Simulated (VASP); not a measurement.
# C (P6_3/mmc) in VASP: further runs

The runs below take C through single point, with BLYP.

Program: VASP 6.6.1. These are calculated values, not measurements. Logs are shortened: lines on timing, memory, paths and dates and some standing lists are left out, and cuts for length are marked.

## (1) The cell of the first run

It takes space group P6_3/mmc (No. 194, hexagonal). The conventional cell has a = 2.627 Å, b = 2.627 Å, c = 4.373 Å, α = 90.00°, β = 90.00°, γ = 120.00°. C (site symmetry 3m) has 4 C at 1.61 to 1.64 Å within 2.1 Å.

## (2) Single point, BLYP (6.54 Å³/atom)

Contents of INCAR:

```
PREC = Accurate ; ENCUT = 600
EDIFF = 1E-6 ; ISMEAR = -1
SIGMA = 0.05 ; LREAL = F
LASPH = T ; NELM = 120
ALGO = Normal ; ISIF = 2
LWAVE = F ; LCHARG = F
GGA = B5 ; ALDAX = 1.0
AGGAX = 1.0 ; AGGAC = 1.0
ALDAC = 0.0 ; NBANDS = 16
GGA_COMPAT = F
```

Contents of KPOINTS:

```
regular mesh
0
Gamma
  12 12 7
```

Contents of POSCAR:

```
C
1.0
    2.6273469437      0.0000000000      0.0000000000
   -1.3136734718      2.2753491978      0.0000000000
    0.0000000000      0.0000000000      4.3731655021
C
4
Direct
    0.3333333333      0.6666666667      0.0626028893
    0.6666666667      0.3333333333      0.5626028893
    0.3333333333      0.6666666667      0.4373971107
    0.6666666667      0.3333333333      0.9373971107
```

Potentials or basis: VASP PAW PBE potentials, release 64 (C).

Launch:

```bash
$ cat potpaw_PBE.64/C/POTCAR > POTCAR
$ mpirun -np 1 vasp_std > vasp.out
```

OUTCAR:

```text
PREC = Accurate
   ENCUT = 600
   EDIFF = 1E-6
   ISMEAR = -1
   LREAL = F
   LASPH = T
   NELM = 120
   ISIF = 2
   GGA = B5

 ion  position               nearest neighbor table
   1  0.333  0.667  0.063-   4 1.61   4 1.61   4 1.61   3 1.64
   2  0.667  0.333  0.563-   3 1.61   3 1.61   3 1.61   4 1.64
   3  0.333  0.667  0.437-   2 1.61   2 1.61   2 1.61   1 1.64
   4  0.667  0.333  0.937-   1 1.61   1 1.61   1 1.61   2 1.64

  LATTYP: Found a hexagonal cell.
 ALAT       =     2.6273469437
 C/A-ratio  =     1.6644796427

  Lattice vectors:

 A1 = (   2.6273469437,   0.0000000000,   0.0000000000)
 A2 = (  -1.3136734718,   2.2753491978,   0.0000000000)
 A3 = (   0.0000000000,   0.0000000000,   4.3731655021)

Analysis of symmetry for initial positions (statically):
=====================================================================
 Subroutine PRICEL returns:
 Original cell was already a primitive cell.

 Routine SETGRP: Setting up the symmetry group for a
 hexagonal supercell.

 Subroutine GETGRP returns: Found 24 space group operations
 (whereof 12 operations were pure point group operations)
 out of a pool of 24 trial point group operations.

The static configuration has the point symmetry D_3d.
 The point group associated with its full space group is D_6h.

Analysis of symmetry for dynamics (positions and initial velocities):
=====================================================================
 Subroutine PRICEL returns:
 Original cell was already a primitive cell.

 Routine SETGRP: Setting up the symmetry group for a
 hexagonal supercell.

 Subroutine GETGRP returns: Found 24 space group operations
 (whereof 12 operations were pure point group operations)
 out of a pool of 24 trial point group operations.

The dynamic configuration has the point symmetry D_3d.
 The point group associated with its full space group is D_6h.

 Subroutine INISYM returns: Found 24 space group operations
 (whereof 12 operations are pure point group operations),
 and found     1 'primitive' translations

----------------------------------------------------------------------------------------

                                     Primitive cell

  volume of cell :      26.1434

  direct lattice vectors                    reciprocal lattice vectors
     2.627346944  0.000000000  0.000000000     0.380612086  0.219746490  0.000000000
    -1.313673472  2.275349198  0.000000000     0.000000000  0.439492980  0.000000000
     0.000000000  0.000000000  4.373165502     0.000000000  0.000000000  0.228667312

  length of vectors
     2.627346944  2.627346944  4.373165502     0.439492980  0.439492980  0.228667312

  position of ions in fractional coordinates (direct lattice)
     0.333333333  0.666666667  0.062602889
     0.666666667  0.333333333  0.562602889
     0.333333333  0.666666667  0.437397111
     0.666666667  0.333333333  0.937397111

  ion indices of the primitive-cell ions
   primitive index   ion index
                 1           1
                 2           2
                 3           3
                 4           4

----------------------------------------------------------------------------------------

 KPOINTS: regular mesh

Automatic generation of k-mesh.
 Grid dimensions read from file:
 generate k-points for:   12   12    7

 Generating k-lattice:

  Cartesian coordinates                     Fractional coordinates (reciprocal lattice)
     0.031717674  0.018312208  0.000000000     0.083333333  0.000000000  0.000000000
     0.000000000  0.036624415  0.000000000     0.000000000  0.083333333  0.000000000
     0.000000000  0.000000000  0.032666759     0.000000000  0.000000000  0.142857143

  Length of vectors
     0.036624415  0.036624415  0.032666759

  Shift w.r.t. Gamma in fractional coordinates (k-lattice)
     0.000000000  0.000000000  0.000000000

 Subroutine IBZKPT returns following result:
 ===========================================

 Found     76 irreducible k-points:

 Following reciprocal coordinates:
            Coordinates               Weight
  0.000000  0.000000  0.000000      1.000000
  0.083333  0.000000  0.000000      6.000000
  0.166667  0.000000  0.000000      6.000000
  0.250000  0.000000  0.000000      6.000000
  0.333333  0.000000  0.000000      6.000000
  0.416667 -0.000000  0.000000      6.000000
[... 16 lines left out ...]
  0.250000  0.000000  0.142857     12.000000
  0.333333  0.000000  0.142857     12.000000
 [... further k-points ...]
   k-points           NKPTS =     76   k-points in BZ     NKDIM =     76   number of bands    NBANDS=     16
   number of dos      NEDOS =    301   number of ions     NIONS =      4
   total plane-waves  NPLWV =  20736
   dimension x,y,z NGX =    24 NGY =   24 NGZ =   36
   dimension x,y,z NGXF=    48 NGYF=   48 NGZF=   72
   ions per type =               4
   NGX,Y,Z   is equivalent  to a cutoff of  15.19, 15.19, 13.69 a.u.
   NGXF,Y,Z  is equivalent  to a cutoff of  30.37, 30.37, 27.37 a.u.
 SYSTEM =  unknown system
   PREC   = accura    normal or accurate (medium, high low for compatibility)
   ISTART =      0    job   : 0-new  1-cont  2-samecut
   ICHARG =      2    charge: 1-file 2-atom 10-const
   ISPIN  =      1    spin polarized calculation?
   LNONCOLLINEAR =      F non collinear calculations
   LSORBIT =      F    spin-orbit coupling
   LASPH  =      T    aspherical Exc in radial PAW
   ENCUT  =  600.0 eV  44.10 Ry    6.64 a.u.   5.25  5.25  8.73*2*pi/ulx,y,z
   NELM   =    120;   NELMIN=  2; NELMDL= -5     # of ELM steps
   EDIFF  = 0.1E-05   stopping-criterion for ELM
   LREAL  =      F    real-space projection
   EDIFFG = 0.1E-04   stopping-criterion for IOM
   NSW    =      0    number of steps for IOM
   IBRION =     -1    ionic relax: 0-MD 1-quasi-New 2-CG
   NFREE  =      0    steps in history (QN), initial steepest desc. (CG)
   ISIF   =      2    stress and relaxation
   ISYM   =      2    0-nonsym 1-usesym 2-fastsym
   POTIM  = 0.5000    time-step for ionic-motion
   TEBEG  =    0.0;   TEEND  =   0.0 temperature during run
   PSTRESS=    0.0 pullay stress
   NELECT =      16.0000    total number of electrons
   NUPDOWN=      -1.0000    fix difference up-down
   EMIN   =  10.00;   EMAX   =-10.00  energy-range for DOS
   EFERMI =   0.00;   METHOD = LEGACY
   ISMEAR =    -1;   SIGMA  =   0.05  broadening in eV -4-tet -1-fermi 0-gaus
   EFERMI_NEDOS =   21; number of points for ismear=-14 and -15
   IALGO  =     38    algorithm
   IMIX   =      4    mixing-type and parameters
     AMIX     =   0.40;   BMIX     =  1.00
     AMIX_MAG =   1.60;   BMIX_MAG =  1.00
  volume/ion in A,a.u.               =       6.54        44.11
  Fermi-wavevector in a.u.,A,eV,Ry     =   1.389935  2.626595 26.285342  1.931918
  Thomas-Fermi vector in A             =   2.513918
   LORBIT       =      0    0 simple, 1 ext, 2 COOP (PROOUT), +10 PAW based schemes
   GGA     = B5    functional components
   LHFCALC =     F    Hartree Fock is set to
   AEXX    =    0.0000 exact exchange contribution
   IVDW    =     0    specifies the selected vdW correction
   LEPSILON=     F    determine dielectric tensor
   LRPA    =     F    only Hartree local field effects (RPA)
 non-spin polarized calculation
  energy-cutoff  :      600.00
  volume of cell :       26.14
 maximum number of plane-waves:       884
 NGX is ok and might be reduce to    24

 number of electron      16.0000000 magnetization

 Free energy of the ion-electron system (eV)
  ---------------------------------------------------
  ext. energy  EPLUGINS =         0.00000000
  ---------------------------------------------------
  free energy    TOTEN  =       -33.00643776 eV

  energy without entropy =      -33.00643776  energy(sigma->0) =      -33.00643776

 E-fermi :   9.1585     XC(G=0): -11.8681

 val. band max:        8.2751379054   @ k =   0.0000   0.0000   0.0000
 cond. band min:      12.3797467828   @ k =   0.3333   0.3333   0.0000
 fundamental gap:      4.1046088773
 Fermi energy:         9.1585031804

 k-point     1 :       0.0000    0.0000    0.0000
  band No.  band energies     occupation
      1     -11.3622      2.00000
      2      -6.6064      2.00000
      3      -3.5887      2.00000
      4       5.6748      2.00000
      5       5.6748      2.00000
      6       7.9436      2.00000
[... 8 lines left out ...]
     15      19.0471      0.00000
     16      23.7194      0.00000

 k-point     2 :       0.0833    0.0000    0.0000
  band No.  band energies     occupation
      1     -11.2072      2.00000
      2      -6.4640      2.00000
      3      -3.4545      2.00000
      4       4.8996      2.00000
      5       5.3824      2.00000
      6       7.6159      2.00000
[... 8 lines left out ...]
     15      19.3271      0.00000
     16      23.5279      0.00000

 k-point     3 :       0.1667    0.0000    0.0000
  band No.  band energies     occupation
      1     -10.7447      2.00000
      2      -6.0388      2.00000
      3      -3.0695      2.00000
      4       3.1120      2.00000
      5       4.7040      2.00000
      6       6.0583      2.00000
[... 8 lines left out ...]
     15      20.2141      0.00000
     16      22.9969      0.00000

 k-point     4 :       0.2500    0.0000    0.0000
  band No.  band energies     occupation
      1      -9.9830      2.00000
      2      -5.3374      2.00000
      3      -2.5245      2.00000
      4       1.0673      2.00000
      5       3.9565      2.00000
      6       4.1573      2.00000
[... 8 lines left out ...]
     15      21.2665      0.00000
     16      22.4325      0.00000

 k-point     5 :       0.3333    0.0000    0.0000
  band No.  band energies     occupation
      1      -8.9439      2.00000
      2      -4.3764      2.00000
      3      -2.4091      2.00000
      4      -0.3513      2.00000
      5       2.2131      2.00000
      6       3.3354      2.00000
[... 8 lines left out ...]
     15      21.4484      0.00000
     16      23.2252      0.00000

 k-point     6 :       0.4167   -0.0000    0.0000
  band No.  band energies     occupation
      1      -7.7008      2.00000
      2      -3.7534      2.00000
      3      -3.2118      2.00000
      4      -0.0478      2.00000
      5       0.4169      2.00000
      6       2.9353      2.00000
[... 8 lines left out ...]
     15      22.4179      0.00000
     16      24.2484      0.00000
[... 267 lines left out ...]
 k-point    21 :       0.0833    0.0000    0.1429
  band No.  band energies     occupation
      1     -11.0836      2.00000
      2      -7.1214      2.00000
      3      -2.5912      2.00000
      4       4.9961      2.00000
      5       5.4773      2.00000
      6       6.9538      2.00000
[... 8 lines left out ...]
     15      19.3957      0.00000
     16      23.1444      0.00000

 k-point    22 :       0.1667    0.0000    0.1429
  band No.  band energies     occupation
      1     -10.6217      2.00000
      2      -6.6886      2.00000
      3      -2.2266      2.00000
      4       3.2192      2.00000
      5       4.8020      2.00000
      6       5.7011      2.00000
[... 8 lines left out ...]
     15      20.1626      0.00000
     16      22.4423      0.00000

 k-point    23 :       0.2500    0.0000    0.1429
  band No.  band energies     occupation
      1      -9.8612      2.00000
      2      -5.9778      2.00000
      3      -1.7384      2.00000
      4       1.2140      2.00000
      5       3.7912      2.00000
      6       4.0571      2.00000
[... 8 lines left out ...]
     15      20.7827      0.00000
     16      21.9404      0.00000

 k-point    24 :       0.3333    0.0000    0.1429
  band No.  band energies     occupation
      1      -8.8238      2.00000
      2      -5.0183      2.00000
      3      -1.9429      2.00000
      4       0.0930      2.00000
      5       1.8321      2.00000
      6       3.4376      2.00000
[... 8 lines left out ...]
     15      21.1873      0.00000
     16      23.0612      0.00000

 [... further k-points ...]

------------------------ aborting loop because EDIFF is reached ----------------------------------------

  FORCE on cell =-STRESS in cart. coord.  units (eV):
  Direction    XX          YY          ZZ          XY          YZ          ZX
  --------------------------------------------------------------------------------------
  -------------------------------------------------------------------------------------
  Total       -6.0597794     -6.0597794     -6.1027064     -0.0000000     -0.0000000      0.0000000
  in kB     -371.3693008   -371.3693008   -374.0000515     -0.0000000     -0.0000000      0.0000000
  external PRESSURE =    -372.2462177 kB  Pullay stress =       0.0000000 kB

 VOLUME and BASIS-vectors are now :
 -----------------------------------------------------------------------------
  energy-cutoff  :      600.00
  volume of cell :       26.14
      direct lattice vectors                 reciprocal lattice vectors
     2.627346944  0.000000000  0.000000000     0.380612086  0.219746490  0.000000000
    -1.313673472  2.275349198  0.000000000     0.000000000  0.439492980  0.000000000
     0.000000000  0.000000000  4.373165502     0.000000000  0.000000000  0.228667312

 POSITION                                       TOTAL-FORCE (eV/Angst)
 -----------------------------------------------------------------------------------
     -0.00000      1.51690      0.27377         0.000000      0.000000     -0.116429
      1.31367      0.75845      2.46036        -0.000000     -0.000000     -0.116429
     -0.00000      1.51690      1.91281         0.000000      0.000000      0.116429
      1.31367      0.75845      4.09939        -0.000000     -0.000000      0.116429
 -----------------------------------------------------------------------------------
    total drift:                                0.000000     -0.000000      0.000000

  FREE ENERGIE OF THE ION-ELECTRON SYSTEM (eV)
  ---------------------------------------------------
  free  energy   TOTEN  =       -33.0064377557 eV

  energy  without entropy=      -33.0064377556  energy(sigma->0) =      -33.00643776
```

It took 62 s on 1 thread of Intel Xeon 8481C, shared host; peak memory 0.16 GiB.

Results:

```yaml
Free_energy: -33.0064 eV
Pressure: -37.2 GPa
Largest_force: 0.116 eV/Å
Band_gap_on_the_k_mesh: 4.10 eV (least direct gap 4.89 eV)
```

Forces in eV/Å, atoms in the order of the input:
```
C    0.000  0.000 -0.116
C    0.000  0.000 -0.116
C    0.000  0.000  0.116
C    0.000  0.000  0.116
```

Levels at points of the mesh, in eV from the valence-band top:
```tsv
k point	band 4	band 5	band 6	band 7	band 8	band 9	band 10	band 11	band 12	band 13
(0.00, 0.00, 0.00)	-2.60	-2.60	-0.33	0.00	0.00	4.89	4.89	5.10	6.67	8.77
(0.50, 0.00, 0.00)	-8.95	-7.91	-5.48	-4.86	-2.67	4.46	7.86	7.92	8.06	9.02
```

Caveat: the cell stands under tension; the PAW data sets were made with another functional, which shifts forces and pressure a little. A k mesh can miss the band edges.

## (3) Single point, BLYP (6.07 Å³/atom)

This run uses another cell than the first one, of 6.07 Å³/atom.

Contents of INCAR:

```
PREC = Accurate
ENCUT = 600
EDIFF = 1E-6
ISMEAR = -1
SIGMA = 0.05
LREAL = False
LASPH = True
NELM = 120
ALGO = Normal
ISIF = 2
LWAVE = False
LCHARG = False
GGA = B5
ALDAX = 1.0
AGGAX = 1.0
AGGAC = 1.0
ALDAC = 0.0
NBANDS = 16
GGA_COMPAT = False
```

Contents of KPOINTS:

```
Automatic mesh
0
Gamma
  12 12 7
```

Contents of POSCAR:

```
C
1.0
    2.5632395636      0.0000000000      0.0000000000
   -1.2816197818      2.2198305780      0.0000000000
    0.0000000000      0.0000000000      4.2664600729
C
4
Direct
    0.3333333333      0.6666666667      0.0626028893
    0.6666666667      0.3333333333      0.5626028893
    0.3333333333      0.6666666667      0.4373971107
    0.6666666667      0.3333333333      0.9373971107
```

Potentials or basis: VASP PAW PBE potentials, release 64 (C).

Launch:

```bash
$ cat potpaw_PBE.64/C/POTCAR > POTCAR
$ mpirun -np 1 vasp_std > vasp.out
```

It took 40 s on 1 thread of Intel Xeon (Emerald Rapids), shared host; peak memory 0.15 GiB.

The run converged. Its results:

```
Free energy            : -33.3135 eV
Pressure               : -14.9 GPa
Largest force          : 0.043 eV/Å
Band gap on the k mesh : 3.94 eV (least direct gap 5.04 eV)
```

Forces on the atoms (eV/Å):
```
C    0.000  0.000 -0.043
C    0.000  0.000 -0.043
C    0.000  0.000  0.043
C    0.000  0.000  0.043
```

Stress tensor (GPa, compression positive):
```
-14.83   0.00   0.00
  0.00 -14.83   0.00
  0.00   0.00 -14.94
```

Levels at points of the mesh, in eV from the valence-band top:
| k point | band 4 | band 5 | band 6 | band 7 | band 8 | band 9 | band 10 | band 11 | band 12 | band 13 |
| --- | --- | --- | --- | --- | --- | --- | --- | --- | --- | --- |
| (0.00, 0.00, 0.00) | -2.81 | -2.81 | -0.38 | 0.00 | 0.00 | 5.04 | 5.04 | 5.31 | 7.54 | 9.23 |
| (0.50, 0.00, 0.00) | -9.39 | -8.47 | -5.90 | -5.29 | -2.87 | 4.68 | 8.24 | 8.26 | 8.26 | 10.04 |

Caveat: the cell stands under tension; the PAW data sets were made with another functional, which shifts forces and pressure a little. A k mesh can miss the band edges.
